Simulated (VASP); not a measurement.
# AlN in VASP: notebook

Runs on AlN. Level: PBE+D3(BJ). Tasks: single point.

Program: VASP 6.6.1. These are calculated values, not measurements. Logs are shortened: lines on timing, memory, paths and dates and some standing lists are left out, and cuts for length are marked.

## Step 1: The cell of the first run

The cell holds a slab with vacuum, 4 atoms: a = 3.121 Å, b = 3.121 Å, c = 17.500 Å, α = 90.00°, β = 90.00°, γ = 120.00°.

## Step 2: Single point, PBE+D3(BJ)

Input file INCAR:

```
SYSTEM = AlN
PREC = Accurate
ENCUT = 520
EDIFF = 1E-6
ISMEAR = 0
SIGMA = 0.05
LREAL = .FALSE.
LASPH = .TRUE.
NELM = 120
ALGO = Normal
ISIF = 2
LWAVE = .FALSE.
LCHARG = .FALSE.
LDIPOL = .TRUE.
IDIPOL = 3
DIPOL = 0.5 0.5 0.365
GGA = PE
IVDW = 12
NBANDS = 16
GGA_COMPAT = .FALSE.
NELMDL = -8
```

Input file KPOINTS:

```
regular mesh
0
G
  9 9 1
  0 0 0
```

Input file POSCAR:

```
AlN
1.0
    3.1210849907      0.0000000000      0.0000000000
   -1.5605424954      2.7029388893      0.0000000000
    0.0000000000      0.0000000000     17.5000000000
Al N
2 2
Direct
    0.3333333333      0.6666666667      0.2571428571
    1.2222222222     -0.2222222222      0.4725714286
    0.6666666667      0.3333333333      0.2571428571
    0.8888888889      0.1111111111      0.4725714286
```

Potentials or basis: VASP PAW PBE potentials, release 64 (Al, N).

Launch:

```sh
> cat potpaw_PBE.64/Al/POTCAR potpaw_PBE.64/N/POTCAR > POTCAR
> mpirun -np 1 vasp_std > vasp.out
```

OUTCAR:

```text
SYSTEM = AlN
   PREC = Accurate
   ENCUT = 520
   EDIFF = 1E-6
   ISMEAR = 0
   LREAL = .FALSE.
   LASPH = .TRUE.
   NELM = 120
   ISIF = 2
   GGA = PE
   IVDW = 12
   NELMDL = -8
 IVDW          = 12

 ion  position               nearest neighbor table
   1  0.333  0.667  0.257-   3 1.80   3 1.80   3 1.80
   2  0.222  0.778  0.473-   4 1.80   4 1.80   4 1.80
   3  0.667  0.333  0.257-   1 1.80   1 1.80   1 1.80
   4  0.889  0.111  0.473-   2 1.80   2 1.80   2 1.80

  LATTYP: Found a hexagonal cell.
 ALAT       =     3.1210849907
 C/A-ratio  =     5.6070244970

  Lattice vectors:

 A1 = (   3.1210849907,   0.0000000000,   0.0000000000)
 A2 = (  -1.5605424954,   2.7029388893,   0.0000000000)
 A3 = (   0.0000000000,   0.0000000000,  17.5000000000)

Analysis of symmetry for initial positions (statically):
=====================================================================
 Subroutine PRICEL returns:
 Original cell was already a primitive cell.

 Routine SETGRP: Setting up the symmetry group for a
 hexagonal supercell.

 Subroutine GETGRP returns: Found  4 space group operations
 (whereof  2 operations were pure point group operations)
 out of a pool of 24 trial point group operations.

The static configuration has the point symmetry C_1h.
 The point group associated with its full space group is C_2h.

Analysis of symmetry for dynamics (positions and initial velocities):
=====================================================================
 Subroutine PRICEL returns:
 Original cell was already a primitive cell.

 Routine SETGRP: Setting up the symmetry group for a
 hexagonal supercell.

 Subroutine GETGRP returns: Found  4 space group operations
 (whereof  2 operations were pure point group operations)
 out of a pool of 24 trial point group operations.

The dynamic configuration has the point symmetry C_1h.
 The point group associated with its full space group is C_2h.

 Subroutine INISYM returns: Found  4 space group operations
 (whereof  2 operations are pure point group operations),
 and found     1 'primitive' translations

----------------------------------------------------------------------------------------

                                     Primitive cell

  volume of cell :     147.6318

  direct lattice vectors                    reciprocal lattice vectors
     3.121084991  0.000000000  0.000000000     0.320401400  0.184983834  0.000000000
    -1.560542495  2.702938889  0.000000000     0.000000000  0.369967669  0.000000000
     0.000000000  0.000000000 17.500000000     0.000000000  0.000000000  0.057142857

  length of vectors
     3.121084991  3.121084991 17.500000000     0.369967669  0.369967669  0.057142857

  position of ions in fractional coordinates (direct lattice)
     0.333333333  0.666666667  0.257142857
     0.222222222  0.777777778  0.472571429
     0.666666667  0.333333333  0.257142857
     0.888888889  0.111111111  0.472571429

  ion indices of the primitive-cell ions
   primitive index   ion index
                 1           1
                 2           2
                 3           3
                 4           4

----------------------------------------------------------------------------------------

 KPOINTS: regular mesh

Automatic generation of k-mesh.
 Grid dimensions read from file:
 generate k-points for:    9    9    1

 Generating k-lattice:

  Cartesian coordinates                     Fractional coordinates (reciprocal lattice)
     0.035600156  0.020553759  0.000000000     0.111111111  0.000000000  0.000000000
     0.000000000  0.041107519  0.000000000     0.000000000  0.111111111  0.000000000
     0.000000000  0.000000000  0.057142857     0.000000000  0.000000000  1.000000000

  Length of vectors
     0.041107519  0.041107519  0.057142857

  Shift w.r.t. Gamma in fractional coordinates (k-lattice)
     0.000000000  0.000000000  0.000000000

 Subroutine IBZKPT returns following result:
 ===========================================

 Found     25 irreducible k-points:

 Following reciprocal coordinates:
            Coordinates               Weight
  0.000000  0.000000  0.000000      1.000000
  0.111111 -0.000000  0.000000      4.000000
 -0.111111  0.111111  0.000000      2.000000
  0.222222  0.000000  0.000000      4.000000
 -0.222222  0.222222  0.000000      2.000000
  0.333333  0.000000  0.000000      4.000000
[... 16 lines left out ...]
 -0.222222 -0.444444  0.000000      4.000000
  0.444444  0.333333  0.000000      4.000000
   k-points           NKPTS =     25   k-points in BZ     NKDIM =     25   number of bands    NBANDS=     16
   number of dos      NEDOS =    301   number of ions     NIONS =      4
   total plane-waves  NPLWV =  80640
   dimension x,y,z NGX =    24 NGY =   24 NGZ =  140
   dimension x,y,z NGXF=    48 NGYF=   48 NGZF=  280
   ions per type =               2   2
   NGX,Y,Z   is equivalent  to a cutoff of  12.78, 12.78, 13.30 a.u.
   NGXF,Y,Z  is equivalent  to a cutoff of  25.57, 25.57, 26.60 a.u.
 SYSTEM =  AlN
   PREC   = accura    normal or accurate (medium, high low for compatibility)
   ISTART =      0    job   : 0-new  1-cont  2-samecut
   ICHARG =      2    charge: 1-file 2-atom 10-const
   ISPIN  =      1    spin polarized calculation?
   LNONCOLLINEAR =      F non collinear calculations
   LSORBIT =      F    spin-orbit coupling
   LASPH  =      T    aspherical Exc in radial PAW
   ENCUT  =  520.0 eV  38.22 Ry    6.18 a.u.   5.80  5.80 32.54*2*pi/ulx,y,z
   NELM   =    120;   NELMIN=  2; NELMDL= -8     # of ELM steps
   EDIFF  = 0.1E-05   stopping-criterion for ELM
   LREAL  =      F    real-space projection
   EDIFFG = 0.1E-04   stopping-criterion for IOM
   NSW    =      0    number of steps for IOM
   IBRION =     -1    ionic relax: 0-MD 1-quasi-New 2-CG
   NFREE  =      0    steps in history (QN), initial steepest desc. (CG)
   ISIF   =      2    stress and relaxation
   ISYM   =      2    0-nonsym 1-usesym 2-fastsym
   POTIM  = 0.5000    time-step for ionic-motion
   TEBEG  =    0.0;   TEEND  =   0.0 temperature during run
   PSTRESS=    0.0 pullay stress
   NELECT =      16.0000    total number of electrons
   NUPDOWN=      -1.0000    fix difference up-down
   EMIN   =  10.00;   EMAX   =-10.00  energy-range for DOS
   EFERMI =   0.00;   METHOD = LEGACY
   ISMEAR =     0;   SIGMA  =   0.05  broadening in eV -4-tet -1-fermi 0-gaus
   EFERMI_NEDOS =   21; number of points for ismear=-14 and -15
   IALGO  =     38    algorithm
   IMIX   =      4    mixing-type and parameters
     AMIX     =   0.40;   BMIX     =  1.00
     AMIX_MAG =   1.60;   BMIX_MAG =  1.00
  volume/ion in A,a.u.               =      36.91       249.07
  Fermi-wavevector in a.u.,A,eV,Ry     =   0.780527  1.474983  8.288984  0.609223
  Thomas-Fermi vector in A             =   1.883857
   LORBIT       =      0    0 simple, 1 ext, 2 COOP (PROOUT), +10 PAW based schemes
   GGA     = PE    functional components
   LHFCALC =     F    Hartree Fock is set to
   AEXX    =    0.0000 exact exchange contribution
   IVDW    =    12    specifies the selected vdW correction
   LEPSILON=     F    determine dielectric tensor
   LRPA    =     F    only Hartree local field effects (RPA)
 non-spin polarized calculation
 Gauss-broadening in eV      SIGMA  =   0.05
  energy-cutoff  :      520.00
  volume of cell :      147.63
 maximum number of plane-waves:      4006
   NGX = 11   NGY = 11   NGZ = 65

 dipolmoment           0.000000      0.000000      0.000059 electrons x Angstroem

 number of electron      15.9999999 magnetization

 dipolmoment           0.000000      0.000000     -0.000000 electrons x Angstroem

 Free energy of the ion-electron system (eV)
  ---------------------------------------------------
  ext. energy  EPLUGINS =         0.00000000
  ---------------------------------------------------
  free energy    TOTEN  =       -27.73681682 eV

  energy without entropy =      -27.73681682  energy(sigma->0) =      -27.73681682

 E-fermi :  -1.7505     XC(G=0):  -4.2582

 val. band max:       -2.0230108453   @ k =   0.3333   0.3333   0.0000
 cond. band min:       0.4111365541   @ k =   0.0000   0.0000   0.0000
 fundamental gap:      2.4341473994
 Fermi energy:        -1.7505377304

 k-point     1 :       0.0000    0.0000    0.0000
  band No.  band energies     occupation
      1     -15.8537      2.00000
      2     -15.7653      2.00000
      3      -4.8865      2.00000
      4      -3.9002      2.00000
      5      -2.8267      2.00000
      6      -2.8240      2.00000
[... 8 lines left out ...]
     15       6.0942      0.00000
     16       8.1429      0.00000

 k-point     2 :       0.1111   -0.0000    0.0000
  band No.  band energies     occupation
      1     -15.7200      2.00000
      2     -15.6349      2.00000
      3      -4.7116      2.00000
      4      -3.7754      2.00000
      5      -3.4850      2.00000
      6      -3.4014      2.00000
[... 8 lines left out ...]
     15       6.2369      0.00000
     16       8.2723      0.00000

 k-point     3 :      -0.1111    0.1111    0.0000
  band No.  band energies     occupation
      1     -15.7200      2.00000
      2     -15.6350      2.00000
      3      -4.7118      2.00000
      4      -3.7788      2.00000
      5      -3.4641      2.00000
      6      -3.4095      2.00000
[... 8 lines left out ...]
     15       6.2323      0.00000
     16       8.2460      0.00000

 k-point     4 :       0.2222    0.0000    0.0000
  band No.  band energies     occupation
      1     -15.3522      2.00000
      2     -15.2772      2.00000
      3      -4.8542      2.00000
      4      -4.7298      2.00000
      5      -4.1452      2.00000
      6      -3.2989      2.00000
[... 8 lines left out ...]
     15       6.4876      0.00000
     16       7.4800      0.00000

 k-point     5 :      -0.2222    0.2222    0.0000
  band No.  band energies     occupation
      1     -15.3521      2.00000
      2     -15.2779      2.00000
      3      -4.8163      2.00000
      4      -4.7577      2.00000
      5      -4.1455      2.00000
      6      -3.2988      2.00000
[... 8 lines left out ...]
     15       6.6067      0.00000
     16       7.2965      0.00000

 k-point     6 :       0.3333    0.0000    0.0000
  band No.  band energies     occupation
      1     -14.8656      2.00000
      2     -14.8078      2.00000
      3      -6.1149      2.00000
      4      -5.9843      2.00000
      5      -3.4114      2.00000
      6      -3.3957      2.00000
[... 8 lines left out ...]
     15       6.4813      0.00000
     16       7.6450      0.00000
[... 267 lines left out ...]
 k-point    21 :      -0.2222    0.4444    0.0000
  band No.  band energies     occupation
      1     -14.6336      2.00000
      2     -14.5882      2.00000
      3      -6.1228      2.00000
      4      -6.0359      2.00000
      5      -4.3497      2.00000
      6      -4.2878      2.00000
[... 8 lines left out ...]
     15       7.0451      0.00000
     16       7.1454      0.00000

 k-point    22 :       0.3333    0.2222    0.0000
  band No.  band energies     occupation
      1     -14.3376      2.00000
      2     -14.3057      2.00000
      3      -6.4783      2.00000
      4      -6.3374      2.00000
      5      -4.9000      2.00000
      6      -4.8541      2.00000
[... 8 lines left out ...]
     15       7.2796      0.00000
     16       7.7705      0.00000

 k-point    23 :      -0.2222   -0.4444    0.0000
  band No.  band energies     occupation
      1     -14.3364      2.00000
      2     -14.3076      2.00000
      3      -6.4683      2.00000
      4      -6.3392      2.00000
      5      -4.9168      2.00000
      6      -4.8440      2.00000
[... 8 lines left out ...]
     15       7.5070      0.00000
     16       7.7109      0.00000

 k-point    24 :       0.4444    0.3333    0.0000
  band No.  band energies     occupation
      1     -14.3335      2.00000
      2     -14.3114      2.00000
      3      -6.4170      2.00000
      4      -6.3813      2.00000
      5      -4.9250      2.00000
      6      -4.8421      2.00000
[... 8 lines left out ...]
     15       7.6125      0.00000
     16       7.6829      0.00000

 [... further k-points ...]

------------------------ aborting loop because EDIFF is reached ----------------------------------------

 vacuum level on the upper side and lower side of the slab       (xc-potential included)        -0.139        -0.139

 Edisp (eV)   -0.51434

 E8    (eV) :    -0.2067

  FORCE on cell =-STRESS in cart. coord.  units (eV):
  Direction    XX          YY          ZZ          XY          YZ          ZX
  --------------------------------------------------------------------------------------
  -------------------------------------------------------------------------------------
  Total      -0.08668    -0.20656    -0.23020    -0.10382     0.00609    -0.01055
  in kB      -0.94072    -2.24169    -2.49821    -1.12667     0.06608    -0.11446
  external pressure =       -1.89 kB  Pullay stress =        0.00 kB

 VOLUME and BASIS-vectors are now :
 -----------------------------------------------------------------------------
  energy-cutoff  :      520.00
  volume of cell :      147.63
      direct lattice vectors                 reciprocal lattice vectors
     3.121084991  0.000000000  0.000000000     0.320401400  0.184983834  0.000000000
    -1.560542495  2.702938889  0.000000000     0.000000000  0.369967669  0.000000000
     0.000000000  0.000000000 17.500000000     0.000000000  0.000000000  0.057142857

 POSITION                                       TOTAL-FORCE (eV/Angst)
 -----------------------------------------------------------------------------------
     -0.00000      1.80196      4.50000         0.025853     -0.014926      0.087921
     -0.52018      2.10229      8.27000        -0.025853      0.014926     -0.087921
      1.56054      0.90098      4.50000        -0.023120      0.013348     -0.034841
      2.60090      0.30033      8.27000         0.023120     -0.013348      0.034841
 -----------------------------------------------------------------------------------
    total drift:                               -0.000001      0.000001     -0.000011

  FREE ENERGIE OF THE ION-ELECTRON SYSTEM (eV)
  ---------------------------------------------------
  free  energy   TOTEN  =       -28.2511575928 eV

  energy  without entropy=      -28.2511575928  energy(sigma->0) =      -28.25115759

 vacuum level on the upper side and lower side of the slab         3.131         3.131
```

Run time: 42 s. Hardware: 1 thread of Intel Xeon 6975P-C (Granite Rapids), shared host; peak memory 0.27 GiB.

What came out:

```
Free energy                : -28.2512 eV
Largest force              : 0.093 eV/Å
Band gap on the k mesh     : 2.43 eV, indirect (least direct gap 3.22 eV)
Dispersion energy per atom : -0.129 eV
```

Forces in eV/Å, atoms in the order of the input:
```
Al   0.026 -0.015  0.088
Al  -0.026  0.015 -0.088
N   -0.023  0.013 -0.035
N    0.023 -0.013  0.035
```

Levels at points of the mesh, in eV from the valence-band top:
| k point | band 6 | band 7 | band 8 | band 9 | band 10 | band 11 |
| --- | --- | --- | --- | --- | --- | --- |
| (0.00, 0.00, 0.00) | -0.80 | -0.80 | -0.79 | 2.43 | 3.81 | 4.95 |

## Step 3: Single point, PBE+D3(BJ)

Input file INCAR:

```
SYSTEM = AlN
PREC = Accurate
ENCUT = 520
EDIFF = 1E-6
ISMEAR = 0
SIGMA = 0.05
LREAL = .False.
LASPH = .True.
NELM = 120
ALGO = Normal
ISIF = 2
LWAVE = .False.
LCHARG = .False.
LDIPOL = .True.
IDIPOL = 3
DIPOL = 0.5 0.5 0.380
GGA = PE
IVDW = 12
NBANDS = 16
GGA_COMPAT = .False.
NELMDL = -8
```

Input file KPOINTS:

```
regular mesh
0
Gamma
  9 9 1
  0 0 0
```

Input file POSCAR:

```
AlN
1.0
    3.1210849907      0.0000000000      0.0000000000
   -1.5605424954      2.7029388893      0.0000000000
    0.0000000000      0.0000000000     17.5000000000
Al N
2 2
Direct
    0.3333333333      0.6666666667      0.2571428571
    1.2222222222     -0.2222222222      0.5028571429
    0.6666666667      0.3333333333      0.2571428571
    0.8888888889      0.1111111111      0.5028571429
```

Potentials or basis: VASP PAW PBE potentials, release 64 (Al, N).

Launch:

```sh
> cat potpaw_PBE.64/Al/POTCAR potpaw_PBE.64/N/POTCAR > POTCAR
> mpirun -np 1 vasp_std > vasp.out
```

It took 43 s on 1 thread of Intel Xeon 6975P-C (Granite Rapids), shared host; peak memory 0.28 GiB.

It converged, with:

- Free energy: -28.2137 eV
- Largest force: 0.076 eV/Å
- Band gap on the k mesh: 2.49 eV, indirect (least direct gap 3.24 eV)
- Dispersion energy per atom: -0.117 eV

Forces in eV/Å, atoms in the order of the input:
```
Al   0.008 -0.004  0.075
Al  -0.008  0.004 -0.075
N   -0.006  0.003 -0.002
N    0.006 -0.003  0.002
```

Levels at points of the mesh, in eV from the valence-band top:
```
           k point  band 5  band 6  band 7  band 8  band 9  band 10  band 11  band 12
(0.00, 0.00, 0.00)   -0.75   -0.75   -0.75   -0.75    2.49     3.63     4.93     5.86
```

## Step 4: Single point, PBE+D3(BJ)

Input file INCAR:

```
PREC = Accurate
ENCUT = 520
EDIFF = 1E-6
ISMEAR = 0
SIGMA = 0.05
LREAL = F
LASPH = T
NELM = 120
ALGO = Normal
ISIF = 2
LWAVE = F
LCHARG = T
LDIPOL = T
IDIPOL = 3
DIPOL = 0.5 0.5 0.409
GGA = PE
IVDW = 12
LELF = T
LVHAR = T
LVACPOTAV = T
NBANDS = 16
GGA_COMPAT = F
NELMDL = -8
```

Input file KPOINTS:

```
regular mesh
0
Gamma
  9 9 1
```

Input file POSCAR:

```
AlN
1.0
    3.1210849907      0.0000000000      0.0000000000
   -1.5605424954      2.7029388893      0.0000000000
    0.0000000000      0.0000000000     17.5000000000
Al N
2 2
Direct
    0.3333333333      0.6666666667      0.2571428571
    1.2222222222     -0.2222222222      0.5600000000
    0.6666666667      0.3333333333      0.2571428571
    0.8888888889      0.1111111111      0.5600000000
```

Launch:

```sh
> cat potpaw_PBE.64/Al/POTCAR potpaw_PBE.64/N/POTCAR > POTCAR
> mpirun -np 1 vasp_std > vasp.out
```

It took 41 s on 1 thread of Intel Xeon 6975P-C (Granite Rapids), shared host; peak memory 0.28 GiB.

The run converged. Its results:

```
Free energy                : -28.1583 eV
Largest force              : 0.032 eV/Å
Band gap on the k mesh     : 2.61 eV, indirect (least direct gap 3.33 eV)
Dispersion energy per atom : -0.105 eV
```

Forces in eV/Å, atoms in the order of the input:
```
Al   0.001  0.000  0.032
Al  -0.001  0.000 -0.032
N    0.000  0.000  0.005
N    0.000  0.000 -0.005
```

Levels at points of the mesh, in eV from the valence-band top:
```
           k point  band 5  band 6  band 7  band 8  band 9  band 10  band 11  band 12
(0.00, 0.00, 0.00)   -0.72   -0.72   -0.72   -0.72    2.61     3.36     4.85     5.80
```

[end of part 1 of 2]
